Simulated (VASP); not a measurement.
# Al12O in VASP: further runs

The runs below take Al12O through single point, with LDA.

Program: VASP 6.6.1. These are calculated values, not measurements. Logs are shortened: lines on timing, memory, paths and dates and some standing lists are left out, and cuts for length are marked.

## 1. The cell of the first run

The cell holds a slab with vacuum, 13 atoms: a = 5.634 Å, b = 5.634 Å, c = 20.032 Å, α = 90.00°, β = 90.00°, γ = 120.00°.

## 2. Single point, LDA

INCAR

```
SYSTEM = Al12O
PREC = Accurate
ENCUT = 520
EDIFF = 1E-6
ISMEAR = 0
SIGMA = 0.1
LREAL = .False.
LASPH = .True.
NELM = 100
ALGO = Normal
ISIF = 2
LWAVE = .False.
LCHARG = .False.
LDIPOL = .True.
IDIPOL = 3
DIPOL = 0.5 0.5 0.325
NBANDS = 33
```

KPOINTS

```
Automatic mesh
0
Gamma
  6 6 1
  0 0 0
```

POSCAR

```
Al12O
1.0
    5.6336864727      0.0000000000      0.0000000000
   -2.8168432363      4.8789156023      0.0000000000
    0.0000000000      0.0000000000     20.0321727095
Al O
12 1
Direct
    0.3333333333      0.1666666667      0.1996787896
    0.3333333333      0.6666666666      0.1996787896
    0.8333333333      0.1666666666      0.1996787896
    0.8333333333      0.6666666666      0.1996787896
    0.1666666667      0.3333333334      0.3128097176
    0.1666666667      0.8333333333      0.3128097176
    0.6666666667      0.3333333333      0.3128097176
    0.6666666667      0.8333333333      0.3128097176
    0.0000000000      0.0000000000      0.4259234799
    0.0000000000      0.5000000000      0.4259234799
    0.5000000000      0.0000000000      0.4259234799
    0.5000000000      0.5000000000      0.4259234799
    0.0000000000      0.2500000000      0.4778168265
```

Potentials or basis: VASP PAW LDA potentials, release 64 (Al, O).

On the command line:

```
$ cat potpaw_LDA.64/Al/POTCAR potpaw_LDA.64/O/POTCAR > POTCAR
$ mpirun -np 1 vasp_std > vasp.out
```

OUTCAR:

```text
SYSTEM = Al12O
   PREC = Accurate
   ENCUT = 520
   EDIFF = 1E-6
   ISMEAR = 0
   LREAL = .False.
   LASPH = .True.
   NELM = 100
   ISIF = 2

 ion  position               nearest neighbor table
   1  0.333  0.167  0.200-   5 2.79   6 2.79   7 2.79   2 2.82   3 2.82   4 2.82   3 2.82   4 2.82
                             2 2.82
   2  0.333  0.667  0.200-   5 2.79   6 2.79   8 2.79   1 2.82   4 2.82   4 2.82   3 2.82   3 2.82
                             1 2.82
   3  0.833  0.167  0.200-   7 2.79   8 2.79   5 2.79   1 2.82   4 2.82   4 2.82   2 2.82   2 2.82
                             1 2.82
   4  0.833  0.667  0.200-   8 2.79   7 2.79   6 2.79   1 2.82   3 2.82   3 2.82   2 2.82   2 2.82
                             1 2.82
   5  0.167  0.333  0.313-  10 2.79  12 2.79   9 2.79   2 2.79   1 2.79   3 2.79   6 2.82   7 2.82
                             8 2.82   7 2.82   8 2.82   6 2.82
   6  0.167  0.833  0.313-  10 2.79  11 2.79   9 2.79   2 2.79   1 2.79   4 2.79   5 2.82   8 2.82
                             8 2.82   7 2.82   7 2.82   5 2.82
   7  0.667  0.333  0.313-  11 2.79  10 2.79  12 2.79   3 2.79   4 2.79   1 2.79   5 2.82   8 2.82
                             8 2.82   6 2.82   6 2.82   5 2.82
   8  0.667  0.833  0.313-  12 2.79   9 2.79  11 2.79   4 2.79   3 2.79   2 2.79   5 2.82   7 2.82
                             7 2.82   6 2.82   6 2.82   5 2.82
   9  0.000  0.000  0.426-  13 1.75   8 2.79   6 2.79   5 2.79  10 2.82  10 2.82  11 2.82  11 2.82
                            12 2.82  12 2.82
  10  0.000  0.500  0.426-  13 1.75   5 2.79   6 2.79   7 2.79   9 2.82   9 2.82  12 2.82  12 2.82
                            11 2.82  11 2.82
  11  0.500  0.000  0.426-  13 2.65   7 2.79   6 2.79   8 2.79  12 2.82  12 2.82   9 2.82   9 2.82
                            10 2.82  10 2.82
  12  0.500  0.500  0.426-  13 2.65   8 2.79   5 2.79   7 2.79  11 2.82  11 2.82  10 2.82  10 2.82
                             9 2.82   9 2.82
  13  0.000  0.250  0.478-   9 1.75  10 1.75  12 2.65  11 2.65

  LATTYP: Found a hexagonal cell.
 ALAT       =     5.6336864727
 C/A-ratio  =     3.5557840868

  Lattice vectors:

 A1 = (   5.6336864727,   0.0000000000,   0.0000000000)
 A2 = (  -2.8168432363,   4.8789156023,   0.0000000000)
 A3 = (   0.0000000000,   0.0000000000,  20.0321727095)

Analysis of symmetry for initial positions (statically):
=====================================================================
 Subroutine PRICEL returns:
 Original cell was already a primitive cell.

 Routine SETGRP: Setting up the symmetry group for a
 hexagonal supercell.

 Subroutine GETGRP returns: Found  2 space group operations
 (whereof  1 operations were pure point group operations)
 out of a pool of 24 trial point group operations.

The static configuration has the point symmetry C_1 .
 The point group associated with its full space group is C_1h.

Analysis of symmetry for dynamics (positions and initial velocities):
=====================================================================
 Subroutine PRICEL returns:
 Original cell was already a primitive cell.

 Routine SETGRP: Setting up the symmetry group for a
 hexagonal supercell.

 Subroutine GETGRP returns: Found  2 space group operations
 (whereof  1 operations were pure point group operations)
 out of a pool of 24 trial point group operations.

The dynamic configuration has the point symmetry C_1 .
 The point group associated with its full space group is C_1h.

 Subroutine INISYM returns: Found  2 space group operations
 (whereof  1 operations are pure point group operations),
 and found     1 'primitive' translations

----------------------------------------------------------------------------------------

                                     Primitive cell

  volume of cell :     550.6099

  direct lattice vectors                    reciprocal lattice vectors
     5.633686473  0.000000000  0.000000000     0.177503666  0.102481789  0.000000000
    -2.816843236  4.878915602  0.000000000     0.000000000  0.204963578  0.000000000
     0.000000000  0.000000000 20.032172709     0.000000000  0.000000000  0.049919697

  length of vectors
     5.633686473  5.633686473 20.032172709     0.204963578  0.204963578  0.049919697

  position of ions in fractional coordinates (direct lattice)
     0.333333333  0.166666667  0.199678790
     0.333333333  0.666666667  0.199678790
     0.833333333  0.166666667  0.199678790
[... 55 lines left out ...]
  0.000000  0.000000  0.000000      1.000000
  0.166667 -0.000000  0.000000      2.000000
  0.000000  0.166667  0.000000      4.000000
  0.333333 -0.000000  0.000000      2.000000
  0.000000  0.333333  0.000000      4.000000
  0.500000 -0.000000  0.000000      1.000000
  0.000000  0.500000  0.000000      2.000000
  0.166667  0.166667  0.000000      4.000000
 -0.166667  0.333333  0.000000      2.000000
  0.333333  0.166667  0.000000      4.000000
 -0.166667  0.500000  0.000000      4.000000
  0.500000  0.333333  0.000000      4.000000
  0.333333  0.333333  0.000000      2.000000
   k-points           NKPTS =     13   k-points in BZ     NKDIM =     13   number of bands    NBANDS=     33
   number of dos      NEDOS =    301   number of ions     NIONS =     13
   total plane-waves  NPLWV = 264600
   dimension x,y,z NGX =    42 NGY =   42 NGZ =  150
   dimension x,y,z NGXF=    84 NGYF=   84 NGZF=  300
   ions per type =              12   1
   NGX,Y,Z   is equivalent  to a cutoff of  12.39, 12.39, 12.45 a.u.
   NGXF,Y,Z  is equivalent  to a cutoff of  24.79, 24.79, 24.90 a.u.
 SYSTEM =  Al12O
   PREC   = accura    normal or accurate (medium, high low for compatibility)
   ISTART =      0    job   : 0-new  1-cont  2-samecut
   ICHARG =      2    charge: 1-file 2-atom 10-const
   ISPIN  =      1    spin polarized calculation?
   LNONCOLLINEAR =      F non collinear calculations
   LSORBIT =      F    spin-orbit coupling
   LASPH  =      T    aspherical Exc in radial PAW
   ENCUT  =  520.0 eV  38.22 Ry    6.18 a.u.  10.47 10.47 37.25*2*pi/ulx,y,z
   NELM   =    100;   NELMIN=  2; NELMDL= -5     # of ELM steps
   EDIFF  = 0.1E-05   stopping-criterion for ELM
   LREAL  =      F    real-space projection
   EDIFFG = 0.1E-04   stopping-criterion for IOM
   NSW    =      0    number of steps for IOM
   IBRION =     -1    ionic relax: 0-MD 1-quasi-New 2-CG
   NFREE  =      0    steps in history (QN), initial steepest desc. (CG)
   ISIF   =      2    stress and relaxation
   ISYM   =      2    0-nonsym 1-usesym 2-fastsym
   POTIM  = 0.5000    time-step for ionic-motion
   TEBEG  =    0.0;   TEEND  =   0.0 temperature during run
   PSTRESS=    0.0 pullay stress
   NELECT =      42.0000    total number of electrons
   NUPDOWN=      -1.0000    fix difference up-down
   EMIN   =  10.00;   EMAX   =-10.00  energy-range for DOS
   EFERMI =   0.00;   METHOD = LEGACY
   ISMEAR =     0;   SIGMA  =   0.10  broadening in eV -4-tet -1-fermi 0-gaus
   EFERMI_NEDOS =   21; number of points for ismear=-14 and -15
   IALGO  =     38    algorithm
   IMIX   =      4    mixing-type and parameters
     AMIX     =   0.40;   BMIX     =  1.00
     AMIX_MAG =   1.60;   BMIX_MAG =  1.00
  volume/ion in A,a.u.               =      42.35       285.82
  Fermi-wavevector in a.u.,A,eV,Ry     =   0.694294  1.312025  6.558604  0.482044
  Thomas-Fermi vector in A             =   1.776747
   LORBIT       =      0    0 simple, 1 ext, 2 COOP (PROOUT), +10 PAW based schemes
   GGA     = CA    functional components
   LHFCALC =     F    Hartree Fock is set to
   AEXX    =    0.0000 exact exchange contribution
   IVDW    =     0    specifies the selected vdW correction
   LEPSILON=     F    determine dielectric tensor
   LRPA    =     F    only Hartree local field effects (RPA)
 non-spin polarized calculation
 Gauss-broadening in eV      SIGMA  =   0.10
  energy-cutoff  :      520.00
  volume of cell :      550.61
 maximum number of plane-waves:     14919
 NGX is ok and might be reduce to    42

 dipolmoment           0.000000      0.000000     -0.180218 electrons x Angstroem

 number of electron      42.0000005 magnetization

 dipolmoment           0.000000      0.000000      0.090575 electrons x Angstroem

 Free energy of the ion-electron system (eV)
  ---------------------------------------------------
  ext. energy  EPLUGINS =         0.00000000
  ---------------------------------------------------
  free energy    TOTEN  =       -56.25622822 eV

  energy without entropy =      -56.22590913  energy(sigma->0) =      -56.24106867

 E-fermi :   0.1437     XC(G=0):  -4.6161

 val. band max:        0.1030804955   @ k =   0.1667  -0.0000   0.0000
 cond. band min:       0.1469213536   @ k =  -0.1667   0.5000   0.0000
 fundamental gap:      0.0438408581
 Fermi energy:         0.1437430690

 k-point     1 :       0.0000    0.0000    0.0000
  band No.  band energies     occupation
      1     -19.0693      2.00000
      2     -10.6774      2.00000
      3      -8.7813      2.00000
      4      -6.3629      2.00000
      5      -5.9101      2.00000
      6      -5.6721      2.00000
[... 457 lines left out ...]
     32       3.5169      0.00000
     33       3.6679      0.00000

------------------------ aborting loop because EDIFF is reached ----------------------------------------

 vacuum level on the upper side and lower side of the slab       (xc-potential included)         0.235        -0.320

  FORCE on cell =-STRESS in cart. coord.  units (eV):
  Direction    XX          YY          ZZ          XY          YZ          ZX
  --------------------------------------------------------------------------------------
  -------------------------------------------------------------------------------------
  Total       -2.3458124     -2.8212588      1.4719565      0.4117486     -0.6596716     -1.1425847
  in kB       -6.8258985     -8.2093632      4.2831326      1.1981155     -1.9195274     -3.3247190
  external PRESSURE =      -3.5840431 kB  Pullay stress =       0.0000000 kB

 VOLUME and BASIS-vectors are now :
 -----------------------------------------------------------------------------
  energy-cutoff  :      520.00
  volume of cell :      550.61
      direct lattice vectors                 reciprocal lattice vectors
     5.633686473  0.000000000  0.000000000     0.177503666  0.102481789  0.000000000
    -2.816843236  4.878915602  0.000000000     0.000000000  0.204963578  0.000000000
     0.000000000  0.000000000 20.032172709     0.000000000  0.000000000  0.049919697

 POSITION                                       TOTAL-FORCE (eV/Angst)
 -----------------------------------------------------------------------------------
      1.40842      0.81315      4.00000        -0.028357      0.037473     -0.111522
      0.00000      3.25261      4.00000         0.018274     -0.043294     -0.111522
      4.22526      0.81315      4.00000        -0.029424     -0.016988     -0.043717
      2.81684      3.25261      4.00000         0.044898      0.025922     -0.165667
      0.00000      1.62631      6.26626         0.135156      0.078033      0.000982
     -1.40842      4.06576      6.26626         0.040866      0.023594      0.014502
      2.81684      1.62631      6.26626         0.098529      0.002872      0.120865
      1.40842      4.06576      6.26626         0.051752      0.083893      0.120865
      0.00000      0.00000      8.53217         0.469228     -0.689498      0.095552
     -1.40842      2.43946      8.53217        -0.362509      0.751113      0.095552
      2.81684      0.00000      8.53217        -0.412374     -0.238084     -0.054803
      1.40842      2.43946      8.53217         0.338075      0.195188     -0.080084
     -0.70421      1.21973      9.57171        -0.364115     -0.210222      0.118996
 -----------------------------------------------------------------------------------
    total drift:                                0.000107      0.000062      0.000303

  FREE ENERGIE OF THE ION-ELECTRON SYSTEM (eV)
  ---------------------------------------------------
  free  energy   TOTEN  =       -56.2562282158 eV

  energy  without entropy=      -56.2259091315  energy(sigma->0) =      -56.24106867

 vacuum level on the upper side and lower side of the slab         4.789         4.194
```

Run time: 4.4 min. Hardware: 1 thread of Intel Xeon 6975P-C (Granite Rapids), shared host; peak memory 0.52 GiB.

What came out:

```
Free energy            : -56.2562 eV
Largest force          : 0.839 eV/Å
Band gap on the k mesh : zero (bands 21 and 22 overlap by 0.55 eV)
```

Forces on the atoms (eV/Å):
```
Al  -0.028  0.037 -0.112
Al   0.018 -0.043 -0.112
Al  -0.029 -0.017 -0.044
Al   0.045  0.026 -0.166
Al   0.135  0.078  0.001
Al   0.041  0.024  0.015
Al   0.099  0.003  0.121
Al   0.052  0.084  0.121
Al   0.469 -0.689  0.096
Al  -0.363  0.751  0.096
Al  -0.412 -0.238 -0.055
Al   0.338  0.195 -0.080
O   -0.364 -0.210  0.119
```

## 3. Single point, LDA

INCAR

```
PREC = Accurate
ENCUT = 520
EDIFF = 1E-6
ISMEAR = 0
SIGMA = 0.1
LREAL = False
LASPH = True
NELM = 100
ALGO = Normal
ISIF = 2
LWAVE = False
LCHARG = False
LDIPOL = True
IDIPOL = 3
DIPOL = 0.5 0.5 0.327
GGA = CA
NBANDS = 33
```

KPOINTS

```
Automatic mesh
0
Gamma
  6 6 1
```

POSCAR

```
Al12O
1.0
    5.6336864727      0.0000000000      0.0000000000
   -2.8168432363      4.8789156023      0.0000000000
    0.0000000000      0.0000000000     20.0321727095
Al O
12 1
Direct
    0.3333333334      0.1666666667      0.1996787896
    0.3333333334      0.6666666667      0.1996787896
    0.8333333334      0.1666666667      0.1996787896
    0.8333333333      0.6666666667      0.1996787896
    0.1666666667      0.3333333333      0.3128097176
    0.1666666667      0.8333333333      0.3128097176
    0.6666666667      0.3333333333      0.3128097176
    0.6666666667      0.8333333333      0.3128097176
    0.0000000000      0.0000000000      0.4259234799
    0.0000000000      0.5000000000      0.4259234799
    0.5000000000      0.0000000000      0.4259234799
    0.5000000000      0.5000000000      0.4259234799
    0.0833333334      0.1666666667      0.4973802612
```

Potentials or basis: VASP PAW LDA potentials, release 64 (Al, O).

On the command line:

```
$ cat potpaw_LDA.64/Al/POTCAR potpaw_LDA.64/O/POTCAR > POTCAR
$ mpirun -np 1 vasp_std > vasp.out
```

It took 4.6 min on 1 thread of Intel Xeon 6975P-C (Granite Rapids), shared host; peak memory 0.52 GiB.

It converged, with:

```
Free energy            : -54.7246 eV
Largest force          : 2.246 eV/Å
Band gap on the k mesh : zero (bands 21 and 22 overlap by 0.64 eV)
```

Forces in eV/Å, atoms in the order of the input:
```
Al   0.065 -0.004 -0.089
Al   0.000 -0.023 -0.133
Al  -0.065 -0.004 -0.089
Al   0.000  0.021 -0.193
Al   0.000  0.067  0.187
Al  -0.006  0.061  0.066
Al   0.000  0.018 -0.025
Al   0.006  0.061  0.066
Al   0.000 -1.501 -1.094
Al   0.246 -0.314  0.601
Al   0.000 -0.304 -0.108
Al  -0.246 -0.314  0.601
O    0.000  2.237  0.208
```

Levels at points of the mesh, in eV from the Fermi level:
| k point | band 19 | band 20 | band 21 | band 22 | band 23 | band 24 |
| --- | --- | --- | --- | --- | --- | --- |
| (0.00, 0.00, 0.00) | -1.93 | -1.83 | -0.33 | -0.20 | -0.14 | 0.42 |
| (0.50, 0.00, 0.00) | -0.55 | -0.33 | -0.20 | 0.02 | 0.97 | 1.19 |
| (0.00, 0.50, 0.00) | -0.50 | -0.47 | -0.15 | 0.02 | 1.06 | 1.10 |

## 4. Single point, LDA

INCAR

```
SYSTEM = Al12O
PREC     = Accurate       ! precision mode
ENCUT    = 520            ! plane-wave cutoff, eV
EDIFF    = 1E-6           ! SCF threshold, eV
ISMEAR   = 0              ! smearing method
SIGMA    = 0.1            ! smearing width, eV
LREAL    = .False.        ! projectors in reciprocal space
LASPH    = .True.         ! aspherical terms in the spheres
NELM     = 60             ! most SCF steps
ALGO     = Normal         ! electronic algorithm
ISIF     = 2              ! what is computed and relaxed
LWAVE    = .False.        ! write WAVECAR
LCHARG   = .False.        ! write CHGCAR
LDIPOL   = .True.       
IDIPOL   = 3            
DIPOL    = 0.5 0.5 0.327
GGA      = CA             ! functional
NBANDS   = 33             ! bands
```

KPOINTS

```
regular mesh
0
Gamma
  6 6 1
  0 0 0
```

POSCAR

```
Al12O
1.0
    5.6336864727      0.0000000000      0.0000000000
   -2.8168432363      4.8789156023      0.0000000000
    0.0000000000      0.0000000000     20.0321727095
Al O
12 1
Direct
    0.3333333333      0.1666666667      0.1996787896
    0.3333333333      0.6666666666      0.1996787896
    0.8333333333      0.1666666667      0.1996787896
    0.8333333333      0.6666666666      0.1996787896
    0.1666666667      0.3333333333      0.3128097176
    0.1666666667      0.8333333334      0.3128097176
    0.6666666667      0.3333333334      0.3128097176
    0.6666666667      0.8333333333      0.3128097176
    0.0000000000      0.0000000000      0.4259234799
    0.0000000000      0.5000000000      0.4259234799
    0.5000000000      0.0000000000      0.4259234799
    0.5000000000      0.5000000000      0.4259234799
    0.1666666667      0.0833333334      0.4971989517
```

On the command line:

```
$ cat potpaw_LDA.64/Al/POTCAR potpaw_LDA.64/O/POTCAR > POTCAR
$ mpirun -np 1 vasp_std > vasp.out
```

Run time: 4.9 min. Hardware: 1 thread of Intel Xeon 6975P-C (Granite Rapids), shared host; peak memory 0.52 GiB.

The run converged. Its results:

- Free energy: -54.8178 eV
- Largest force: 2.565 eV/Å
- Band gap on the k mesh: zero (bands 21 and 22 overlap by 0.70 eV)

Forces on the atoms (eV/Å):
```
Al   0.046  0.026 -0.057
Al  -0.046 -0.026 -0.154
Al  -0.014 -0.004 -0.144
Al  -0.010 -0.010 -0.144
Al  -0.041  0.007  0.185
Al  -0.015 -0.039  0.185
Al  -0.012 -0.007  0.007
Al   0.025  0.015 -0.033
Al  -1.367 -0.789 -1.178
Al  -0.125 -0.072 -0.065
Al  -0.378 -0.104  0.604
Al  -0.279 -0.275  0.604
O    2.215  1.279  0.191
```

Levels at points of the mesh, in eV from the Fermi level:
| k point | band 19 | band 20 | band 21 | band 22 | band 23 | band 24 |
| --- | --- | --- | --- | --- | --- | --- |
| (0.00, 0.00, 0.00) | -2.19 | -1.70 | -0.34 | -0.23 | -0.15 | 0.47 |
| (0.50, 0.00, 0.00) | -0.55 | -0.49 | -0.24 | 0.15 | 0.96 | 1.26 |
| (0.00, 0.50, 0.00) | -0.56 | -0.39 | -0.14 | 0.08 | 0.97 | 1.20 |

## 5. The runs side by side

| cell | gap on the mesh (eV) | largest force (eV/Å) |
| --- | --- | --- |
| as given, atomic positions A | none | 0.84 |
| as given, atomic positions B | none | 2.25 |
| as given, atomic positions C | none | 2.56 |

Alike in all rows: task single point; level LDA; potentials or basis VASP PAW LDA potentials, release 64 (Al, O); no spin polarisation; k mesh 6 × 6 × 1; cutoff (eV) 520; smearing gaussian 0.1 eV.

Total energies depend on the potentials used, so only differences within one code and one set of settings carry meaning.

The gap in the log of VASP goes by the Fermi energy; the results here count the filled bands.